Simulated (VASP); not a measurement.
# Ta4In (Pm-3m) in VASP: single point with PBE

Aim: the single point of Ta4In with PBE.

Program: VASP 6.6.1. These are calculated values, not measurements. Logs are shortened: lines on timing, memory, paths and dates and some standing lists are left out, and cuts for length are marked.

### Step 1. The cell of the first run

It takes space group Pm-3m (No. 221, cubic). The conventional cell has a = 4.895 Å, b = 4.895 Å, c = 4.895 Å, α = 90.00°, β = 90.00°, γ = 90.00°. Ta (site symmetry 4/mmm) has 2 Ta at 2.45 Å within 3.2 Å. Within 3.2 Å of Ta (site symmetry m-3m) lie 6 Ta at 2.45 Å. In (site symmetry m-3m) has 20 Ta at 3.46 to 4.24 Å within 4.5 Å.

The cell was generated, and may not be a known phase.

### Step 2. Single point, PBE

File INCAR:

```
SYSTEM = Ta4In
  PREC = Accurate
  ENCUT = 500
  EDIFF = 1E-6
  ISMEAR = 0
  SIGMA = 0.2
  LREAL = .False.
  LASPH = .True.
  NELM = 120
  ALGO = Normal
  ISIF = 2
  LWAVE = .False.
  LCHARG = .False.
  GGA = PE
  NBANDS = 36
  GGA_COMPAT = .False.
```

File KPOINTS:

```
regular mesh
0
Gamma
  4 4 4
  0 0 0
```

File POSCAR:

```
Ta4In
1.0
    4.8947182428      0.0000000000      0.0000000000
    0.0000000000      4.8947182428      0.0000000000
    0.0000000000      0.0000000000      4.8947182428
Ta In
4 1
Direct
    0.5000000000      0.0000000000      0.0000000000
    0.0000000000      0.5000000000      0.0000000000
    0.0000000000      0.0000000000      0.5000000000
    0.0000000000      0.0000000000      0.0000000000
    0.5000000000      0.5000000000      0.5000000000
```

Potentials or basis: VASP PAW PBE potentials, release 64 (Ta_pv, In_d).

The run is started by

```console
$ cat potpaw_PBE.64/Ta_pv/POTCAR potpaw_PBE.64/In_d/POTCAR > POTCAR
$ mpirun -np 1 vasp_std > vasp.out
```

OUTCAR:

```text
SYSTEM = Ta4In
   PREC = Accurate
   ENCUT = 500
   EDIFF = 1E-6
   ISMEAR = 0
   LREAL = .False.
   LASPH = .True.
   NELM = 120
   ISIF = 2
   GGA = PE

 ion  position               nearest neighbor table
   1  0.500  0.000  0.000-   4 2.45   4 2.45   2 3.46   5 3.46   3 3.46   5 3.46   2 3.46   5 3.46
                             5 3.46   2 3.46   3 3.46   3 3.46   3 3.46   2 3.46
   2  0.000  0.500  0.000-   4 2.45   4 2.45   1 3.46   5 3.46   3 3.46   5 3.46   1 3.46   3 3.46
                             3 3.46   3 3.46   1 3.46   5 3.46   5 3.46   1 3.46
   3  0.000  0.000  0.500-   4 2.45   4 2.45   1 3.46   5 3.46   1 3.46   2 3.46   2 3.46   2 3.46
                             5 3.46   2 3.46   1 3.46   5 3.46   1 3.46   5 3.46
   4  0.000  0.000  0.000-   1 2.45   2 2.45   3 2.45   3 2.45   2 2.45   1 2.45
   5  0.500  0.500  0.500-   1 3.46   2 3.46   3 3.46   1 3.46   2 3.46   1 3.46   3 3.46   1 3.46
                             2 3.46   3 3.46   2 3.46   3 3.46

  LATTYP: Found a simple cubic cell.
 ALAT       =     4.8947182428

  Lattice vectors:

 A1 = (   4.8947182428,   0.0000000000,   0.0000000000)
 A2 = (   0.0000000000,   4.8947182428,   0.0000000000)
 A3 = (   0.0000000000,   0.0000000000,   4.8947182428)

Analysis of symmetry for initial positions (statically):
=====================================================================
 Subroutine PRICEL returns:
 Original cell was already a primitive cell.

 Routine SETGRP: Setting up the symmetry group for a
 simple cubic supercell.

 Subroutine GETGRP returns: Found 48 space group operations
 (whereof 48 operations were pure point group operations)
 out of a pool of 48 trial point group operations.

The static configuration has the point symmetry O_h .

Analysis of symmetry for dynamics (positions and initial velocities):
=====================================================================
 Subroutine PRICEL returns:
 Original cell was already a primitive cell.

 Routine SETGRP: Setting up the symmetry group for a
 simple cubic supercell.

 Subroutine GETGRP returns: Found 48 space group operations
 (whereof 48 operations were pure point group operations)
 out of a pool of 48 trial point group operations.

The dynamic configuration has the point symmetry O_h .

 Subroutine INISYM returns: Found 48 space group operations
 (whereof 48 operations are pure point group operations),
 and found     1 'primitive' translations

----------------------------------------------------------------------------------------

                                     Primitive cell

  volume of cell :     117.2690

  direct lattice vectors                    reciprocal lattice vectors
     4.894718243  0.000000000  0.000000000     0.204301852  0.000000000  0.000000000
     0.000000000  4.894718243  0.000000000     0.000000000  0.204301852  0.000000000
     0.000000000  0.000000000  4.894718243     0.000000000  0.000000000  0.204301852

  length of vectors
     4.894718243  4.894718243  4.894718243     0.204301852  0.204301852  0.204301852

  position of ions in fractional coordinates (direct lattice)
     0.500000000  0.000000000  0.000000000
     0.000000000  0.500000000  0.000000000
     0.000000000  0.000000000  0.500000000
     0.000000000  0.000000000  0.000000000
     0.500000000  0.500000000  0.500000000

  ion indices of the primitive-cell ions
   primitive index   ion index
                 1           1
                 2           2
                 3           3
                 4           4
                 5           5

----------------------------------------------------------------------------------------

 KPOINTS: regular mesh

Automatic generation of k-mesh.
 Grid dimensions read from file:
 generate k-points for:    4    4    4

 Generating k-lattice:

  Cartesian coordinates                     Fractional coordinates (reciprocal lattice)
     0.051075463  0.000000000  0.000000000     0.250000000  0.000000000  0.000000000
     0.000000000  0.051075463  0.000000000     0.000000000  0.250000000  0.000000000
     0.000000000  0.000000000  0.051075463     0.000000000  0.000000000  0.250000000

  Length of vectors
     0.051075463  0.051075463  0.051075463

  Shift w.r.t. Gamma in fractional coordinates (k-lattice)
     0.000000000  0.000000000  0.000000000

 Subroutine IBZKPT returns following result:
 ===========================================

 Found     10 irreducible k-points:

 Following reciprocal coordinates:
            Coordinates               Weight
  0.000000  0.000000  0.000000      1.000000
  0.250000  0.000000  0.000000      6.000000
  0.500000  0.000000  0.000000      3.000000
  0.250000  0.250000  0.000000     12.000000
  0.500000  0.250000  0.000000     12.000000
  0.500000  0.500000  0.000000      3.000000
  0.250000  0.250000  0.250000      8.000000
  0.500000  0.250000  0.250000     12.000000
  0.500000  0.500000  0.250000      6.000000
  0.500000  0.500000  0.500000      1.000000
   k-points           NKPTS =     10   k-points in BZ     NKDIM =     10   number of bands    NBANDS=     36
   number of dos      NEDOS =    301   number of ions     NIONS =      5
   total plane-waves  NPLWV =  46656
   dimension x,y,z NGX =    36 NGY =   36 NGZ =   36
   dimension x,y,z NGXF=    72 NGYF=   72 NGZF=   72
   ions per type =               4   1
   NGX,Y,Z   is equivalent  to a cutoff of  12.23, 12.23, 12.23 a.u.
   NGXF,Y,Z  is equivalent  to a cutoff of  24.45, 24.45, 24.45 a.u.
 SYSTEM =  Ta4In
   PREC   = accura    normal or accurate (medium, high low for compatibility)
   ISTART =      0    job   : 0-new  1-cont  2-samecut
   ICHARG =      2    charge: 1-file 2-atom 10-const
   ISPIN  =      1    spin polarized calculation?
   LNONCOLLINEAR =      F non collinear calculations
   LSORBIT =      F    spin-orbit coupling
   LASPH  =      T    aspherical Exc in radial PAW
   ENCUT  =  500.0 eV  36.75 Ry    6.06 a.u.   8.92  8.92  8.92*2*pi/ulx,y,z
   NELM   =    120;   NELMIN=  2; NELMDL= -5     # of ELM steps
   EDIFF  = 0.1E-05   stopping-criterion for ELM
   LREAL  =      F    real-space projection
   EDIFFG = 0.1E-04   stopping-criterion for IOM
   NSW    =      0    number of steps for IOM
   IBRION =     -1    ionic relax: 0-MD 1-quasi-New 2-CG
   NFREE  =      0    steps in history (QN), initial steepest desc. (CG)
   ISIF   =      2    stress and relaxation
   ISYM   =      2    0-nonsym 1-usesym 2-fastsym
   POTIM  = 0.5000    time-step for ionic-motion
   TEBEG  =    0.0;   TEEND  =   0.0 temperature during run
   PSTRESS=    0.0 pullay stress
   NELECT =      57.0000    total number of electrons
   NUPDOWN=      -1.0000    fix difference up-down
   EMIN   =  10.00;   EMAX   =-10.00  energy-range for DOS
   EFERMI =   0.00;   METHOD = LEGACY
   ISMEAR =     0;   SIGMA  =   0.20  broadening in eV -4-tet -1-fermi 0-gaus
   EFERMI_NEDOS =   21; number of points for ismear=-14 and -15
   IALGO  =     38    algorithm
   IMIX   =      4    mixing-type and parameters
     AMIX     =   0.40;   BMIX     =  1.00
     AMIX_MAG =   1.60;   BMIX_MAG =  1.00
  volume/ion in A,a.u.               =      23.45       158.27
  Fermi-wavevector in a.u.,A,eV,Ry     =   1.287178  2.432415 22.542518  1.656828
  Thomas-Fermi vector in A             =   2.419208
   LORBIT       =      0    0 simple, 1 ext, 2 COOP (PROOUT), +10 PAW based schemes
   GGA     = PE    functional components
   LHFCALC =     F    Hartree Fock is set to
   AEXX    =    0.0000 exact exchange contribution
   IVDW    =     0    specifies the selected vdW correction
   LEPSILON=     F    determine dielectric tensor
   LRPA    =     F    only Hartree local field effects (RPA)
 non-spin polarized calculation
 Gauss-broadening in eV      SIGMA  =   0.20
  energy-cutoff  :      500.00
  volume of cell :      117.27
 maximum number of plane-waves:      3016
 NGX is ok and might be reduce to    36

 number of electron      57.0000011 magnetization

 Free energy of the ion-electron system (eV)
  ---------------------------------------------------
  ext. energy  EPLUGINS =         0.00000000
  ---------------------------------------------------
  free energy    TOTEN  =       -42.27222436 eV

  energy without entropy =      -42.18487141  energy(sigma->0) =      -42.22854789

 E-fermi :   4.6689     XC(G=0): -10.9974

 val. band max:        4.5803270555   @ k =   0.2500   0.2500   0.0000
 cond. band min:       4.7422741702   @ k =   0.5000   0.2500   0.2500
 fundamental gap:      0.1619471147
 Fermi energy:         4.6689244282

 k-point     1 :       0.0000    0.0000    0.0000
  band No.  band energies     occupation
      1     -30.9716      2.00000
      2     -30.9716      2.00000
      3     -30.9716      2.00000
      4     -30.0055      2.00000
      5     -30.0055      2.00000
      6     -30.0055      2.00000
[... 28 lines left out ...]
     35       7.9194      0.00000
     36       7.9194      0.00000

 k-point     2 :       0.2500    0.0000    0.0000
  band No.  band energies     occupation
      1     -30.9624      2.00000
      2     -30.9624      2.00000
      3     -30.6522      2.00000
      4     -30.0108      2.00000
      5     -30.0108      2.00000
      6     -30.0062      2.00000
[... 28 lines left out ...]
     35       7.8171      0.00000
     36       7.8184      0.00000

 k-point     3 :       0.5000    0.0000    0.0000
  band No.  band energies     occupation
      1     -30.9529      2.00000
      2     -30.9529      2.00000
      3     -30.0865      2.00000
      4     -30.0828      2.00000
      5     -30.0183      2.00000
      6     -30.0183      2.00000
[... 28 lines left out ...]
     35       7.3522      0.00000
     36       7.9227      0.00000
[... 196 lines left out ...]
 k-point     9 :       0.5000    0.5000    0.2500
  band No.  band energies     occupation
      1     -30.6104      2.00000
      2     -30.1222      2.00000
      3     -30.0847      2.00000
      4     -30.0727      2.00000
      5     -30.0727      2.00000
      6     -30.0404      2.00000
[... 28 lines left out ...]
     35       6.5821      0.00000
     36       6.9871      0.00000

 k-point    10 :       0.5000    0.5000    0.5000
  band No.  band energies     occupation
      1     -30.1662      2.00000
      2     -30.0845      2.00000
      3     -30.0845      2.00000
      4     -30.0845      2.00000
      5     -30.0404      2.00000
      6     -30.0404      2.00000
[... 28 lines left out ...]
     35       6.5336      0.00000
     36       6.5341      0.00000

------------------------ aborting loop because EDIFF is reached ----------------------------------------

  FORCE on cell =-STRESS in cart. coord.  units (eV):
  Direction    XX          YY          ZZ          XY          YZ          ZX
  --------------------------------------------------------------------------------------
  -------------------------------------------------------------------------------------
  Total        0.4806846      0.4806846      0.4806846     -0.0000000     -0.0000000      0.0000000
  in kB        6.5673123      6.5673123      6.5673123     -0.0000000     -0.0000000      0.0000000
  external PRESSURE =       6.5673123 kB  Pullay stress =       0.0000000 kB

 VOLUME and BASIS-vectors are now :
 -----------------------------------------------------------------------------
  energy-cutoff  :      500.00
  volume of cell :      117.27
      direct lattice vectors                 reciprocal lattice vectors
     4.894718243  0.000000000  0.000000000     0.204301852  0.000000000  0.000000000
     0.000000000  4.894718243  0.000000000     0.000000000  0.204301852  0.000000000
     0.000000000  0.000000000  4.894718243     0.000000000  0.000000000  0.204301852

 POSITION                                       TOTAL-FORCE (eV/Angst)
 -----------------------------------------------------------------------------------
      2.44736      0.00000      0.00000         0.000000      0.000000      0.000000
      0.00000      2.44736      0.00000         0.000000      0.000000      0.000000
      0.00000      0.00000      2.44736         0.000000      0.000000      0.000000
      0.00000      0.00000      0.00000         0.000000      0.000000      0.000000
      2.44736      2.44736      2.44736         0.000000      0.000000      0.000000
 -----------------------------------------------------------------------------------
    total drift:                                0.000000      0.000000      0.000000

  FREE ENERGIE OF THE ION-ELECTRON SYSTEM (eV)
  ---------------------------------------------------
  free  energy   TOTEN  =       -42.2722243644 eV

  energy  without entropy=      -42.1848714056  energy(sigma->0) =      -42.22854789
```

Wall time 32 s (1 thread of Intel Xeon Platinum 8375C at 2.90GHz (Ice Lake), shared host); peak memory 0.21 GiB.

What came out:

```yaml
Free_energy: -42.2722 eV
Pressure: 0.7 GPa
Band_gap_on_the_k_mesh: zero (an odd number of electrons rules out a gap without spin polarisation)
```

Levels at points of the mesh, in eV from the Fermi level:
```
           k point  band 26  band 27  band 28  band 29  band 30  band 31
(0.00, 0.00, 0.00)    -1.47     0.09     0.09     0.09     1.19     1.19
(0.50, 0.00, 0.00)    -0.40    -0.39    -0.39     0.29     0.29     0.60
(0.50, 0.50, 0.00)    -1.05    -0.64    -0.64     0.18     0.49     1.19
(0.50, 0.50, 0.50)    -0.13    -0.13    -0.13     1.25     1.25     1.25
```

Caveat: spin-orbit coupling is left out, which moves the levels of the heavy elements.

The gap in the log of VASP goes by the Fermi energy; the results here count the filled bands.